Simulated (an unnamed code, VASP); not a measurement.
## Two plane-wave programs on Y3Mg2I2

```
Y Mg I
1.0
     5.05148    0.00000    0.00000
    -2.52574    4.37471    0.00000
     0.00000    0.00000   10.54606
Y Mg I
3 2 2
Cartesian
  0.0000 0.0000 3.7950
  0.0000 0.0000 6.7511
  0.0000 0.0000 0.0000
  0.0000 2.9165 5.2730
  2.5257 1.4582 5.2730
  0.0000 2.9165 0.0000
  2.5257 1.4582 0.0000
```

Alike in both runs: task relaxation of cell and atoms; functional PBE; k mesh 6 × 6 × 2; occupations gaussian, width 0.1 eV; no spin polarisation.

|  | VASP | unnamed code |
| --- | --- | --- |
| version | VASP 6.6.1 | unnamed code |
| potentials or method | VASP PAW PBE potentials, release 64 (Y_sv, Mg, I), cutoff 600 eV | scalar-relativistic, plane waves, PAW |
| valence electrons in the cell | 51 | 87 |

```csv
,VASP,unnamed code,unnamed code less VASP
"gap on the k mesh at the Fermi level, each at its own relaxed structure (eV)",none,none,-
relaxed volume (Å³/atom),39.56,39.57,+0.010
relaxed length of the cell vector where the two differ most in proportion (Å),10.302,10.308,+0.0068
```

A gap of «none» marks a metal or a gap that the smearing closes. VASP's potentials hold 51 valence electrons a cell and the unnamed code's 87, so a difference there can come from the potentials and not from the codes.

Neither program's run includes spin-orbit coupling. Noted on VASP's run: the volume moved by over 15 %.

Run times:

|  | VASP | unnamed code |
| --- | --- | --- |
| wall time | not given | 46 s |
| run on | 1 core | 1 thread |
| processor | Intel Xeon 6975P-C (Granite Rapids) | Intel Xeon 6975P-C (Granite Rapids) |
| launch command | `mpirun -np 1 vasp_std > vasp.out` | `dft run input.yaml --threads 1 --pin off --max-ram 2560MiB --backend cpu --events-out ev --progress --plain --runs-dir out` |

Each run was timed once on a shared host, so it is rough. The unnamed code's time covers its whole relaxation, of 6 steps. The unnamed code was a development build.
